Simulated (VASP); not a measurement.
Set up this calculation in VASP 6.6.1, as the native input.

* Task: single point
* Functional: PBE
* Potentials or basis: VASP PAW PBE potentials, release 64 (Na_pv, Al, O)
* Cutoff: 600 eV
* k mesh: 6 × 6 × 6
* Occupations: gaussian, width 0.1 eV
* Spin: no spin polarisation
* Dipole correction: no
* Further INCAR settings: ALGO = Normal; EDIFF = 1e-06; NBANDS = 24

The structure of NaAl2O3 lies in POSCAR:

```
NaAl2O3
1.0
   -1.8614263228      1.8614263228      5.0353586969
    1.8614263228     -1.8614263228      5.0353586969
    1.8614263228      1.8614263228     -5.0353586969
Na Al O
1 2 3
Direct
    0.5000000000      0.5000000000      0.0000000000
    0.8216689432      0.8216689432      0.0000000000
    0.1783310568      0.1783310568      0.0000000000
    0.2500000000      0.7500000000      0.5000000000
    0.7500000000      0.2500000000      0.5000000000
    0.0000000000      0.0000000000      0.0000000000
```

The cell was generated, and may not be a known phase.

One way to write it, as run:

INCAR

```
SYSTEM = NaAl2O3
PREC = Accurate ; ENCUT = 600
EDIFF = 1E-6 ; ISMEAR = 0
SIGMA = 0.1 ; LREAL = .False.
LASPH = .True. ; NELM = 120
ALGO = Normal ; ISIF = 2
LWAVE = .False. ; LCHARG = .False.
GGA = PE ; NBANDS = 24
GGA_COMPAT = .False.
```

KPOINTS

```
Automatic mesh
0
Gamma
  6 6 6
  0 0 0
```

Potentials or basis: VASP PAW PBE potentials, release 64 (Na_pv, Al, O).

Command:

```sh
$ cat potpaw_PBE.64/Na_pv/POTCAR potpaw_PBE.64/Al/POTCAR potpaw_PBE.64/O/POTCAR > POTCAR
$ mpirun -np 1 vasp_std > vasp.out
```

It gave:

```
Pressure               : 0.0 GPa
Largest force          : 0.072 eV/Å
Band gap on the k mesh : zero (an odd number of electrons rules out a gap without spin polarisation)
```

Caveat: an odd number of electrons without spin polarisation forces a metal; a magnetic or distorted state may lie lower.

It took 110 s on 1 thread of Intel(R) Xeon(R) Processor (Emerald Rapids), with other jobs on the host, peak memory 0.33 GiB.
